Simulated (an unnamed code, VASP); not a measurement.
Fe in VASP and in the unnamed code

The input POSCAR:

```
Fe
1.0
    0.0000000000      1.9735771474      1.9973257277
    1.5230086620      0.0000000000      1.9973257277
    1.5230086620      1.9735771474      0.0000000000
Fe
1
Direct
    0.0000000000      0.0000000000      0.0000000000
```

File INCAR.step1:

```
  PREC = Accurate
  ENCUT = 520
  ISMEAR = -1
  SIGMA = 0.1
  LREAL = F
  LASPH = T
  NELM = 150
  ISPIN = 2
  MAGMOM = 3
  LMAXMIX = 4
  NBANDS = 14
  GGA = PE
  ALGO = Normal
  EDIFF = 1E-4
  LWAVE = T
  LCHARG = F
```

Contents of INCAR.step2:

```
  PREC = Accurate
  ENCUT = 520
  EDIFF = 1E-6
  ISMEAR = -1
  SIGMA = 0.1
  LREAL = F
  LASPH = T
  NELM = 150
  ALGO = Normal
  ISIF = 2
  LWAVE = F
  LCHARG = F
  ISPIN = 2
  MAGMOM = 3
  LORBIT = 11
  LMAXMIX = 4
  METAGGA = R2SCAN
  LMIXTAU = T
  NBANDS = 14
  ISTART = 1
```

File KPOINTS:

```
regular mesh
0
Gamma
  14 14 14
```

Input for the unnamed code:

```yaml
crystal:
  lattice:
    - [0.0, 1.9735771474, 1.9973257277]
    - [1.523008662, 0.0, 1.9973257277]
    - [1.523008662, 1.9735771474, 0.0]
  atoms:
    - { symbol: Fe, position: [0.0, 0.0, 0.0], spin: 3.0 }
magnetization:
  spin_polarized: true
kpoints:
  mp_grid: { grid: [14, 14, 14] }
scf:
  occupations: { method: fermi_dirac, width: 0.1 }
  lower_state_search: "off"
hamiltonian:
  xc: r2scan
  pseudopotentials: { kind: paw }
output:
  forces: true
  stress: true
  eigenvalues: true
  populations: true
```

Change from the starting cell: volume scaled by 1.05, PAW files.

Alike in both runs: task single point; functional r2SCAN; k mesh 14 × 14 × 14; occupations fermi-dirac, width 0.1 eV; collinear spin.

|  | VASP | unnamed code |
| --- | --- | --- |
| version | VASP 6.6.1 | unnamed code |
| potentials or method | VASP PAW PBE potentials, release 64 (Fe) | PAW with the unnamed code's default frozen-core files, scalar-relativistic |
| plane-wave cutoff (eV) | 520 | 500 |
| valence electrons in the cell | 8 | 16 |

```csv
,VASP,unnamed code,unnamed code less VASP
pressure (GPa),-2.9,-2.5,+0.43
"traceless stress, the component that is largest in VASP (GPa)",-3.03,-3.17,-0.140
net moment per atom (μB),2.68,2.69,+0.003
size of the moment on the site where the two differ most (μB),2.75,2.84,+0.083
```

VASP's potentials were made for PBE, not for r2SCAN. Site moments also hang on the region over which each program counts them. VASP's potentials hold 8 valence electrons a cell and the unnamed code's 16, so a difference there can come from the potentials and not from the codes. The unnamed code's warnings: stability check not made.

How long it took:

|  | VASP | unnamed code |
| --- | --- | --- |
| wall time | not given | 40 s |
| run on | 1 core | 1 thread |
| processor | AMD EPYC 7R43 (Zen 3) | Arm Neoverse V1 |
| launch command | `mpirun -np 1 vasp_std > vasp.out` | `dft run input.yaml --threads 1 --pin off --max-ram 3072MiB --backend cpu --events-out ev --progress --plain --runs-dir out` |

Each run was timed once on a shared host, so it is rough. A time includes anything else that the run computed. The unnamed code was a development build.
